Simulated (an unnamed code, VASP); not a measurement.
## Two plane-wave programs on BN

```
B N
1.0
     2.52070    0.00000    0.00000
    -1.26035    2.18299    0.00000
     0.00000    0.00000    4.23694
B N
2 2
Direct
  0.33333 0.66667 0.99978
  0.66667 0.33333 0.49978
  0.33333 0.66667 0.37422
  0.66667 0.33333 0.87422
```

Alike in both runs: task single point; functional LDA; k mesh 9 × 9 × 6; no spin polarisation.

|  | VASP | unnamed code |
| --- | --- | --- |
| version | VASP 6.6.1 | unnamed code |
| potentials or method | VASP PAW LDA potentials, release 64 (B, N), cutoff 600 eV | scalar-relativistic, plane waves, PAW |
| occupations | gaussian, width 0.01 eV | fixed |
| valence electrons in the cell | 16 | 16 |

```csv
,VASP,unnamed code,unnamed code less VASP
gap on the k mesh at the Fermi level (eV),4.87,4.89,+0.021
least direct gap on the mesh (eV),8.05,8.05,+0.004
```

LDA's correlation is that of Perdew and Zunger in VASP and of Perdew and Wang (1992) in the unnamed code.

Cost of the runs:

|  | VASP | unnamed code |
| --- | --- | --- |
| wall time | not given | 0.85 s |
| run on | 1 core | 4 threads |
| processor | Intel Xeon 6975P-C | Intel Xeon Platinum 8259CL (Skylake/Cascade Lake) |
| launch command | `mpirun -np 1 vasp_std > vasp.out` | `dft run input.yaml --threads 4 --pin off --max-ram 10240MiB --backend cpu --events-out ev --progress --plain --runs-dir out` |

Each run was timed once on a host shared with other jobs, which can slow it. A run may also have computed things that aren't shown. The unnamed code was a development build. These times show the scale of the cost.
